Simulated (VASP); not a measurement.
Here is a VASP 6.6.1 calculation.

File INCAR:

```
SYSTEM = Si8O15
PREC = Accurate
ENCUT = 520
EDIFF = 1E-6
ISMEAR = -1
SIGMA = 0.01
LREAL = .False.
LASPH = .True.
NELM = 120
ALGO = Normal
ISIF = 2
LWAVE = .False.
LCHARG = .False.
GGA = PE
NBANDS = 78
GGA_COMPAT = .False.
```

Contents of KPOINTS:

```
regular mesh
0
Gamma
  1 1 1
  0 0 0
```

File POSCAR:

```
Si8O15
1.0
    0.0000000000      5.0813926900      7.0944098900
    5.0813926900      0.0000000000      7.0944098900
    5.0813926900      5.0813926900      0.0000000000
Si O
8 15
Direct
    0.2501027707      0.2439174585      0.4871895876
    0.7335522941      0.7599240012      1.0065493945
    0.1217163540      0.6302666979      0.1064348775
    0.6068298470      0.1430979247      0.6219877983
    0.3921669525      0.8290587921      0.4203801683
    0.8717627846      0.3810555805      0.8733930301
    0.0068478126     -0.0150776726      0.2670406831
    0.4914487445      0.5357922964      0.7131704167
    0.0413962991      0.2939581612      0.6651796770
    0.5630088028      0.7467273337      0.2085263332
    0.6139709638      0.3168327397      0.6436092686
    1.1313547990      0.7730695589      0.1856093500
    0.3871234667      0.2667901177      0.5581770234
    0.8846213951      0.7610662915      1.0815051394
    0.1618126725      0.9467126484      0.3786802922
    0.6424485237      0.4937024917      0.8359815954
   -0.0664855723      0.1890839298      0.0761901952
    0.3865995979      0.0054826250      0.4591836868
    0.8702884927      0.5564369372      0.9054856996
    0.2744451676      0.5868945485      0.8789108821
    0.8004737423      0.0193668210      0.4415983401
    0.1890839674      0.4079562467      0.2675567887
    0.6162176762      0.9756341022      0.8392120556
```

Potentials or basis: VASP PAW PBE potentials, release 64 (Si, O).

The run is started by

```console
$ cat potpaw_PBE.64/Si/POTCAR potpaw_PBE.64/O/POTCAR > POTCAR
$ mpirun -np 1 vasp_gam > vasp.out
```

Question: What does it give for the band gap on the k mesh?

Answer: 5.64 eV.

Question: Predict the largest force.

Answer: 0.058 eV/Å.

Forces in eV/Å, atoms in the order of the input:
```
Si   0.007 -0.010  0.001
Si   0.009 -0.009  0.000
Si  -0.017 -0.003  0.007
Si  -0.004  0.008  0.001
Si  -0.003  0.045 -0.036
Si  -0.003  0.017 -0.011
Si   0.003 -0.014  0.005
Si  -0.008 -0.039  0.023
O    0.004  0.006  0.015
O   -0.002  0.000  0.010
O   -0.002 -0.008 -0.009
O    0.007 -0.012 -0.009
O   -0.011 -0.005 -0.015
O   -0.011 -0.002 -0.005
O   -0.008 -0.004 -0.001
O   -0.008  0.009  0.008
O   -0.008  0.005 -0.002
O    0.006 -0.001  0.001
O    0.004 -0.006 -0.008
O    0.022  0.011  0.001
O    0.015  0.005  0.010
O    0.011  0.001  0.004
O   -0.004  0.002  0.011
```

Caveat: the k points lie up to 0.98 Å⁻¹ apart.

Timing: the PBE single point behind this (23 atoms in its input) needed 1.8 min (wall time) on one MPI rank of Intel Xeon Platinum 8488C (Sapphire Rapids). The host was shared, so the time is rough.
